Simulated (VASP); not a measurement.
# Be (P6_3/mmc) in VASP: relaxation of cell and atoms with LDA

Aim: the relaxation of cell and atoms of Be with LDA.

Everything below comes from runs of VASP 6.6.1. Logs are shortened: lines on timing, memory, paths and dates and some standing lists are left out, and cuts for length are marked.

## 1. The cell of the first run

It takes space group P6_3/mmc (No. 194, hexagonal). Conventional cell: a = 2.300 Å, b = 2.300 Å, c = 3.601 Å, α = 90.00°, β = 90.00°, γ = 120.00°. Be (site symmetry -6m2) has 12 Be at 2.24 to 2.30 Å within 3.0 Å.

## 2. Relaxation of cell and atoms, LDA

Contents of INCAR:

```
SYSTEM = Be
PREC     = Accurate       ! precision mode
ENCUT    = 600            ! plane-wave cutoff, eV
EDIFF    = 1E-7           ! SCF threshold, eV
ISMEAR   = 0              ! smearing method
SIGMA    = 0.1            ! smearing width, eV
LREAL    = .FALSE.        ! projectors in reciprocal space
LASPH    = .TRUE.         ! aspherical terms in the spheres
NELM     = 120            ! most SCF steps
ALGO     = Normal         ! electronic algorithm
ISIF     = 3              ! what is computed and relaxed
LWAVE    = .FALSE.        ! write WAVECAR
LCHARG   = .FALSE.        ! write CHGCAR
GGA      = CA             ! functional
IBRION   = 2              ! ionic algorithm
NSW      = 100            ! ionic steps
EDIFFG   = -0.05          ! ionic threshold
GGA_COMPAT= .FALSE.      
NELMIN   = 4
```

Contents of KPOINTS:

```
Automatic mesh
0
G
  9 9 6
  0 0 0
```

Contents of POSCAR:

```
Be
1.0
    2.2995019849      0.0000000000      0.0000000000
   -1.1497509925      1.9914271350      0.0000000000
    0.0000000000      0.0000000000      3.6009000000
Be
2
Direct
    0.3333333333      0.6666666667      0.2500000000
    0.6666666667      0.3333333333      0.7500000000
```

Potentials or basis: VASP PAW LDA potentials, release 64 (Be).

On the command line:

```console
$ cat potpaw_LDA.64/Be/POTCAR > POTCAR
$ mpirun -np 1 vasp_std > vasp.out
```

OUTCAR:

```text
SYSTEM = Be
   PREC = Accurate
   ENCUT = 600
   EDIFF = 1E-7
   ISMEAR = 0
   LREAL = .FALSE.
   LASPH = .TRUE.
   NELM = 120
   ISIF = 3
   GGA = CA
   IBRION = 2
   NSW = 100
   EDIFFG = -0.05
   NELMIN = 4

 ion  position               nearest neighbor table
   1  0.333  0.667  0.250-   2 2.24   2 2.24   2 2.24   2 2.24   2 2.24   2 2.24
   2  0.667  0.333  0.750-   1 2.24   1 2.24   1 2.24   1 2.24   1 2.24   1 2.24

  LATTYP: Found a hexagonal cell.
 ALAT       =     2.2995019849
 C/A-ratio  =     1.5659477677

  Lattice vectors:

 A1 = (   2.2995019849,   0.0000000000,   0.0000000000)
 A2 = (  -1.1497509925,   1.9914271350,   0.0000000000)
 A3 = (   0.0000000000,   0.0000000000,   3.6009000000)

Analysis of symmetry for initial positions (statically):
=====================================================================
 Subroutine PRICEL returns:
 Original cell was already a primitive cell.

 Routine SETGRP: Setting up the symmetry group for a
 hexagonal supercell.

 Subroutine GETGRP returns: Found 24 space group operations
 (whereof 12 operations were pure point group operations)
 out of a pool of 24 trial point group operations.

The static configuration has the point symmetry D_3d.
 The point group associated with its full space group is D_6h.

Analysis of symmetry for dynamics (positions and initial velocities):
=====================================================================
 Subroutine PRICEL returns:
 Original cell was already a primitive cell.

 Routine SETGRP: Setting up the symmetry group for a
 hexagonal supercell.

 Subroutine GETGRP returns: Found 24 space group operations
 (whereof 12 operations were pure point group operations)
 out of a pool of 24 trial point group operations.

The dynamic configuration has the point symmetry D_3d.
 The point group associated with its full space group is D_6h.

 Subroutine INISYM returns: Found 24 space group operations
 (whereof 12 operations are pure point group operations),
 and found     1 'primitive' translations

----------------------------------------------------------------------------------------

                                     Primitive cell

  volume of cell :      16.4896

  direct lattice vectors                    reciprocal lattice vectors
     2.299501985  0.000000000  0.000000000     0.434876772  0.251076221  0.000000000
    -1.149750993  1.991427135  0.000000000     0.000000000  0.502152443  0.000000000
     0.000000000  0.000000000  3.600900000     0.000000000  0.000000000  0.277708351

  length of vectors
     2.299501985  2.299501985  3.600900000     0.502152443  0.502152443  0.277708351

  position of ions in fractional coordinates (direct lattice)
     0.333333333  0.666666667  0.250000000
     0.666666667  0.333333333  0.750000000

  ion indices of the primitive-cell ions
   primitive index   ion index
                 1           1
                 2           2

----------------------------------------------------------------------------------------

 KPOINTS: Automatic mesh

Automatic generation of k-mesh.
 Grid dimensions read from file:
 generate k-points for:    9    9    6

 Generating k-lattice:

  Cartesian coordinates                     Fractional coordinates (reciprocal lattice)
     0.048319641  0.027897358  0.000000000     0.111111111  0.000000000  0.000000000
     0.000000000  0.055794716  0.000000000     0.000000000  0.111111111  0.000000000
     0.000000000  0.000000000  0.046284725     0.000000000  0.000000000  0.166666667

  Length of vectors
     0.055794716  0.055794716  0.046284725

  Shift w.r.t. Gamma in fractional coordinates (k-lattice)
     0.000000000  0.000000000  0.000000000

 Subroutine IBZKPT returns following result:
 ===========================================

 Found     48 irreducible k-points:

 Following reciprocal coordinates:
            Coordinates               Weight
  0.000000  0.000000  0.000000      1.000000
  0.111111  0.000000  0.000000      6.000000
  0.222222  0.000000  0.000000      6.000000
  0.333333  0.000000  0.000000      6.000000
  0.444444  0.000000  0.000000      6.000000
  0.111111  0.111111  0.000000      6.000000
[... 16 lines left out ...]
  0.333333  0.222222  0.166667     24.000000
  0.333333  0.333333  0.166667      4.000000
 [... further k-points ...]
   k-points           NKPTS =     48   k-points in BZ     NKDIM =     48   number of bands    NBANDS=      6
   number of dos      NEDOS =    301   number of ions     NIONS =      2
   total plane-waves  NPLWV =   9720
   dimension x,y,z NGX =    18 NGY =   18 NGZ =   30
   dimension x,y,z NGXF=    36 NGYF=   36 NGZF=   60
   ions per type =               2
   NGX,Y,Z   is equivalent  to a cutoff of  13.01, 13.01, 13.85 a.u.
   NGXF,Y,Z  is equivalent  to a cutoff of  26.03, 26.03, 27.70 a.u.
 SYSTEM =  Be
   PREC   = accura    normal or accurate (medium, high low for compatibility)
   ISTART =      0    job   : 0-new  1-cont  2-samecut
   ICHARG =      2    charge: 1-file 2-atom 10-const
   ISPIN  =      1    spin polarized calculation?
   LNONCOLLINEAR =      F non collinear calculations
   LSORBIT =      F    spin-orbit coupling
   LASPH  =      T    aspherical Exc in radial PAW
   ENCUT  =  600.0 eV  44.10 Ry    6.64 a.u.   4.59  4.59  7.19*2*pi/ulx,y,z
   NELM   =    120;   NELMIN=  4; NELMDL= -5     # of ELM steps
   EDIFF  = 0.1E-06   stopping-criterion for ELM
   LREAL  =      F    real-space projection
   EDIFFG = -.5E-01   stopping-criterion for IOM
   NSW    =    100    number of steps for IOM
   IBRION =      2    ionic relax: 0-MD 1-quasi-New 2-CG
   NFREE  =      1    steps in history (QN), initial steepest desc. (CG)
   ISIF   =      3    stress and relaxation
   ISYM   =      2    0-nonsym 1-usesym 2-fastsym
   POTIM  = 0.5000    time-step for ionic-motion
   TEBEG  =    0.0;   TEEND  =   0.0 temperature during run
   PSTRESS=    0.0 pullay stress
   NELECT =       4.0000    total number of electrons
   NUPDOWN=      -1.0000    fix difference up-down
   EMIN   =  10.00;   EMAX   =-10.00  energy-range for DOS
   EFERMI =   0.00;   METHOD = LEGACY
   ISMEAR =     0;   SIGMA  =   0.10  broadening in eV -4-tet -1-fermi 0-gaus
   EFERMI_NEDOS =   21; number of points for ismear=-14 and -15
   IALGO  =     38    algorithm
   IMIX   =      4    mixing-type and parameters
     AMIX     =   0.40;   BMIX     =  1.00
     AMIX_MAG =   1.60;   BMIX_MAG =  1.00
  volume/ion in A,a.u.               =       8.24        55.64
  Fermi-wavevector in a.u.,A,eV,Ry     =   1.020998  1.929407 14.183227  1.042438
  Thomas-Fermi vector in A             =   2.154599
   LORBIT       =      0    0 simple, 1 ext, 2 COOP (PROOUT), +10 PAW based schemes
   GGA     = CA    functional components
   LHFCALC =     F    Hartree Fock is set to
   AEXX    =    0.0000 exact exchange contribution
   IVDW    =     0    specifies the selected vdW correction
   LEPSILON=     F    determine dielectric tensor
   LRPA    =     F    only Hartree local field effects (RPA)
 conjugate gradient relaxation of ions
 non-spin polarized calculation
 Gauss-broadening in eV      SIGMA  =   0.10
  energy-cutoff  :      600.00
  volume of cell :       16.49
 maximum number of plane-waves:       563
   NGX =  9   NGY =  9   NGZ = 15

--------------------------------------- Ionic step        1  -------------------------------------------

 number of electron       4.0000000 magnetization

 Free energy of the ion-electron system (eV)
  ---------------------------------------------------
  ext. energy  EPLUGINS =         0.00000000
  ---------------------------------------------------
  free energy    TOTEN  =        -8.39370073 eV

  energy without entropy =       -8.39299871  energy(sigma->0) =       -8.39334972

------------------------ aborting loop because EDIFF is reached ----------------------------------------

  FORCE on cell =-STRESS in cart. coord.  units (eV):
  Direction    XX          YY          ZZ          XY          YZ          ZX
  --------------------------------------------------------------------------------------
  -------------------------------------------------------------------------------------
  Total       -0.9175408     -0.9175408     -1.1474158      0.0000000      0.0000000      0.0000000
  in kB      -89.1511016    -89.1511016   -111.4864646      0.0000000      0.0000000      0.0000000
  external PRESSURE =     -96.5962226 kB  Pullay stress =       0.0000000 kB
[... 57 lines left out ...]
  energy  without entropy=       -8.4350165217  energy(sigma->0) =       -8.43534474

--------------------------------------- Ionic step        3  -------------------------------------------

 number of electron       4.0000000 magnetization

 Free energy of the ion-electron system (eV)
  ---------------------------------------------------
  ext. energy  EPLUGINS =         0.00000000
  ---------------------------------------------------
  free energy    TOTEN  =        -8.43635917 eV

  energy without entropy =       -8.43570652  energy(sigma->0) =       -8.43603285

 E-fermi :   6.8031     XC(G=0): -10.7561

 val. band max:        6.5914267927   @ k =   0.3333   0.1111   0.0000
 cond. band min:       6.8330298390   @ k =   0.3333   0.0000   0.0000
 fundamental gap:      0.2416030463
 Fermi energy:         6.8031080844

 k-point     1 :       0.0000    0.0000    0.0000
  band No.  band energies     occupation
      1      -4.3154      2.00000
      2       2.6340      2.00000
      3       8.6871      0.00000
      4      23.1069      0.00000
      5      23.1069      0.00000
      6      26.0916      0.00000

 k-point     2 :       0.1111    0.0000    0.0000
  band No.  band energies     occupation
      1      -3.9642      2.00000
      2       3.1067      2.00000
      3       8.7463      0.00000
      4      20.6487      0.00000
      5      21.4292      0.00000
      6      26.1279      0.00000
[... 190 lines left out ...]
 k-point    24 :       0.3333    0.3333    0.1667
  band No.  band energies     occupation
      1       4.8063      2.00000
      2       5.9999      2.00000
      3       5.9999      2.00000
      4      12.3351      0.00000
      5      13.8801      0.00000
      6      13.8801      0.00000

 [... further k-points ...]

------------------------ aborting loop because EDIFF is reached ----------------------------------------

  FORCE on cell =-STRESS in cart. coord.  units (eV):
  Direction    XX          YY          ZZ          XY          YZ          ZX
  --------------------------------------------------------------------------------------
  -------------------------------------------------------------------------------------
  Total       -0.0622126     -0.0622126      0.0871083      0.0000000      0.0000000      0.0000000
  in kB       -6.5670262     -6.5670262      9.1949661      0.0000000      0.0000000      0.0000000
  external PRESSURE =      -1.3130288 kB  Pullay stress =       0.0000000 kB
[... 17 lines left out ...]
  FREE ENERGIE OF THE ION-ELECTRON SYSTEM (eV)
  ---------------------------------------------------
  free  energy   TOTEN  =        -8.4363591724 eV

  energy  without entropy=       -8.4357065191  energy(sigma->0) =       -8.43603285

 reached required accuracy - stopping structural energy minimisation
```

Wall time 5.6 s (1 thread of Intel Xeon (Emerald Rapids), shared host); peak memory 0.11 GiB.

Results:

```yaml
Free_energy: -8.4364 eV
Relaxed_volume: 7.59 Å³/atom
Relaxed_cell: a = 2.242 Å, b = 2.242 Å, c = 3.488 Å, α = 90.00°, β = 90.00°, γ = 120.00°
Space_group_after_relaxing_to_0.1_Å: P6_3/mmc (No. 194)
Energy_gained_by_relaxing: 21.3 meV/atom
Ionic_steps: 3
Pressure_after_relaxing: -0.1 GPa
Band_gap_on_the_k_mesh: zero (bands 2 and 3 overlap by 2.31 eV)
```

Stress tensor (GPa, compression positive):
```
-0.66  0.00  0.00
 0.00 -0.66  0.00
 0.00  0.00  0.92
```

Step by step:
| step | energy change (eV) | largest force (eV/Å) | pressure (GPa) | volume (Å³) |
| --- | --- | --- | --- | --- |
| 1 | 0.0000 | 0.0000 | -9.66 | 16.49 |
| 2 | -0.0420 | 0.0000 | -1.43 | 15.33 |
| 3 | -0.0427 | 0.0000 | -0.13 | 15.18 |

Final structure:
```
CELL_PARAMETERS angstrom
2.24169 0.00000 0.00000
-1.12085 1.94136 0.00000
0.00000 0.00000 3.48769
ATOMIC_POSITIONS crystal
Be 0.33333 0.66667 0.25000
Be 0.66667 0.33333 0.75000
```

LDA usually gives volumes a few per cent too small. Zero-point motion and thermal expansion aren't in these numbers.

The gap in the log of VASP goes by the Fermi energy; the results here count the filled bands.